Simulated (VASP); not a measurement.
# Cd2Te (Fmmm) in VASP: single point with PBE

Aim: the single point of Cd2Te with PBE.

Program: VASP 6.6.1. These are calculated values, not measurements. Logs are shortened: lines on timing, memory, paths and dates and some standing lists are left out, and cuts for length are marked.

### Step 1. The cell of the first run

It takes space group Fmmm (No. 69, orthorhombic). Conventional cell: a = 5.769 Å, b = 7.402 Å, c = 9.274 Å, α = 90.00°, β = 90.00°, γ = 90.00°. Cd (site symmetry 2/m) has 4 Cd at 2.88 to 3.70 Å and 2 Te at 2.97 Å within 3.8 Å. Within 3.9 Å of Te (site symmetry mmm) lie 4 Cd at 2.97 Å.

The cell was generated, and may not be a known phase.

### Step 2. Single point, PBE

File INCAR:

```
PREC = Accurate
ENCUT = 500
EDIFF = 1E-6
ISMEAR = 0
SIGMA = 0.2
LREAL = False
LASPH = True
NELM = 120
ALGO = Normal
ISIF = 2
LWAVE = False
LCHARG = False
GGA = PE
NBANDS = 22
GGA_COMPAT = False
```

File KPOINTS:

```
Automatic mesh
0
Gamma
  5 5 5
```

File POSCAR:

```
Cd2Te
1.0
    0.0000000000      2.8843293970      4.6369124279
    3.7008418710      0.0000000000      4.6369124279
    3.7008418710      2.8843293970      0.0000000000
Cd Te
2 1
Direct
    0.5000000000      0.0000000000      0.5000000000
    0.0000000000      0.5000000000      0.0000000000
    0.0000000000      0.0000000000      0.0000000000
```

Potentials or basis: VASP PAW PBE potentials, release 64 (Cd, Te).

Launch:

```console
$ cat potpaw_PBE.64/Cd/POTCAR potpaw_PBE.64/Te/POTCAR > POTCAR
$ mpirun -np 1 vasp_std > vasp.out
```

OUTCAR:

```text
PREC = Accurate
   ENCUT = 500
   EDIFF = 1E-6
   ISMEAR = 0
   LREAL = False
   LASPH = True
   NELM = 120
   ISIF = 2
   GGA = PE

 ion  position               nearest neighbor table
   1  0.500  0.000  0.500-   2 2.88   2 2.88   3 2.97   3 2.97   2 3.70   2 3.70
   2  0.000  0.500  0.000-   1 2.88   1 2.88   3 2.97   3 2.97   1 3.70   1 3.70
   3  0.000  0.000  0.000-   2 2.97   1 2.97   2 2.97   1 2.97

  LATTYP: Found a face centered orthorhombic cell.
 ALAT       =     5.7686587940
 B/A-ratio  =     1.2830857234
 C/A-ratio  =     1.6076223585

  Lattice vectors:

 A1 = (   3.7008418710,   0.0000000000,  -4.6369124279)
 A2 = (   0.0000000000,   2.8843293970,  -4.6369124279)
 A3 = (   3.7008418710,   2.8843293970,   0.0000000000)

Analysis of symmetry for initial positions (statically):
=====================================================================
 Subroutine PRICEL returns:
 Original cell was already a primitive cell.

 Routine SETGRP: Setting up the symmetry group for a
 face centered orthorhombic supercell.

 Subroutine GETGRP returns: Found  8 space group operations
 (whereof  8 operations were pure point group operations)
 out of a pool of  8 trial point group operations.

The static configuration has the point symmetry D_2h.

Analysis of symmetry for dynamics (positions and initial velocities):
=====================================================================
 Subroutine PRICEL returns:
 Original cell was already a primitive cell.

 Routine SETGRP: Setting up the symmetry group for a
 face centered orthorhombic supercell.

 Subroutine GETGRP returns: Found  8 space group operations
 (whereof  8 operations were pure point group operations)
 out of a pool of  8 trial point group operations.

The dynamic configuration has the point symmetry D_2h.

 Subroutine INISYM returns: Found  8 space group operations
 (whereof  8 operations are pure point group operations),
 and found     1 'primitive' translations

----------------------------------------------------------------------------------------

                                     Primitive cell

  volume of cell :      98.9930

  direct lattice vectors                    reciprocal lattice vectors
     0.000000000  2.884329397  4.636912428    -0.135104394  0.173350520  0.107830374
     3.700841871  0.000000000  4.636912428     0.135104394 -0.173350520  0.107830374
     3.700841871  2.884329397  0.000000000     0.135104394  0.173350520 -0.107830374

  length of vectors
     5.460797829  5.932721755  4.692077005     0.244808067  0.244808067  0.244808067

[... 83 lines left out ...]
   LREAL  =      F    real-space projection
   EDIFFG = 0.1E-04   stopping-criterion for IOM
   NSW    =      0    number of steps for IOM
   IBRION =     -1    ionic relax: 0-MD 1-quasi-New 2-CG
   NFREE  =      0    steps in history (QN), initial steepest desc. (CG)
   ISIF   =      2    stress and relaxation
   ISYM   =      2    0-nonsym 1-usesym 2-fastsym
   POTIM  = 0.5000    time-step for ionic-motion
   TEBEG  =    0.0;   TEEND  =   0.0 temperature during run
   PSTRESS=    0.0 pullay stress
   NELECT =      30.0000    total number of electrons
   NUPDOWN=      -1.0000    fix difference up-down
   EMIN   =  10.00;   EMAX   =-10.00  energy-range for DOS
   EFERMI =   0.00;   METHOD = LEGACY
   ISMEAR =     0;   SIGMA  =   0.20  broadening in eV -4-tet -1-fermi 0-gaus
   EFERMI_NEDOS =   21; number of points for ismear=-14 and -15
   IALGO  =     38    algorithm
   IMIX   =      4    mixing-type and parameters
     AMIX     =   0.40;   BMIX     =  1.00
     AMIX_MAG =   1.60;   BMIX_MAG =  1.00
  volume/ion in A,a.u.               =      33.00       222.68
  Fermi-wavevector in a.u.,A,eV,Ry     =   1.099631  2.078002 16.452020  1.209189
  Thomas-Fermi vector in A             =   2.236029
   LORBIT       =      0    0 simple, 1 ext, 2 COOP (PROOUT), +10 PAW based schemes
   GGA     = PE    functional components
   LHFCALC =     F    Hartree Fock is set to
   AEXX    =    0.0000 exact exchange contribution
   IVDW    =     0    specifies the selected vdW correction
   LEPSILON=     F    determine dielectric tensor
   LRPA    =     F    only Hartree local field effects (RPA)
 non-spin polarized calculation
 Gauss-broadening in eV      SIGMA  =   0.20
  energy-cutoff  :      500.00
  volume of cell :       98.99
 maximum number of plane-waves:      2536
   NGX = 19   NGY = 21   NGZ = 17

 number of electron      29.9999999 magnetization

 Free energy of the ion-electron system (eV)
  ---------------------------------------------------
  ext. energy  EPLUGINS =         0.00000000
  ---------------------------------------------------
  free energy    TOTEN  =        -4.51941456 eV

  energy without entropy =       -4.49708352  energy(sigma->0) =       -4.50824904

 E-fermi :   2.2219     XC(G=0):  -8.8576

 val. band max:        2.2066704628   @ k =  -0.4000   0.2000   0.4000
 cond. band min:       2.2617027053   @ k =   0.0000   0.4000   0.4000
 fundamental gap:      0.0550322425
 Fermi energy:         2.2219238083

 k-point     1 :       0.0000    0.0000    0.0000
  band No.  band energies     occupation
      1      -9.1676      2.00000
      2      -7.1625      2.00000
      3      -6.7617      2.00000
      4      -6.6639      2.00000
      5      -6.5097      2.00000
      6      -6.3563      2.00000
[... 589 lines left out ...]
     21       9.7933      0.00000
     22      10.6060      0.00000

 [... further k-points ...]

------------------------ aborting loop because EDIFF is reached ----------------------------------------

  FORCE on cell =-STRESS in cart. coord.  units (eV):
  Direction    XX          YY          ZZ          XY          YZ          ZX
  --------------------------------------------------------------------------------------
  -------------------------------------------------------------------------------------
  Total        0.4692043      0.3556541      0.0354624      0.0000000      0.0000000      0.0000000
  in kB        7.5939595      5.7561776      0.5739510      0.0000000      0.0000000      0.0000000
  external PRESSURE =       4.6413627 kB  Pullay stress =       0.0000000 kB

 VOLUME and BASIS-vectors are now :
 -----------------------------------------------------------------------------
  energy-cutoff  :      500.00
  volume of cell :       98.99
      direct lattice vectors                 reciprocal lattice vectors
     0.000000000  2.884329397  4.636912428    -0.135104394  0.173350520  0.107830374
     3.700841871  0.000000000  4.636912428     0.135104394 -0.173350520  0.107830374
     3.700841871  2.884329397  0.000000000     0.135104394  0.173350520 -0.107830374

 POSITION                                       TOTAL-FORCE (eV/Angst)
 -----------------------------------------------------------------------------------
      1.85042      2.88433      2.31846        -0.000000      0.000000     -0.000000
      1.85042      0.00000      2.31846         0.000000      0.000000     -0.000000
      0.00000      0.00000      0.00000        -0.000000     -0.000000      0.000000
 -----------------------------------------------------------------------------------
    total drift:                               -0.000000     -0.000000     -0.000000

  FREE ENERGIE OF THE ION-ELECTRON SYSTEM (eV)
  ---------------------------------------------------
  free  energy   TOTEN  =        -4.5194145615 eV

  energy  without entropy=       -4.4970835237  energy(sigma->0) =       -4.50824904
```

Wall time 62 s (1 thread of Intel Xeon 8481C, shared host); peak memory 0.27 GiB.

Results:

- Free energy: -4.5194 eV
- Pressure: 0.5 GPa
- Band gap on the k mesh: zero (bands 15 and 16 overlap by 1.68 eV)

Caveat: spin-orbit coupling is left out, which moves the levels of the heavy elements.

The gap in the log of VASP goes by the Fermi energy; the results here count the filled bands.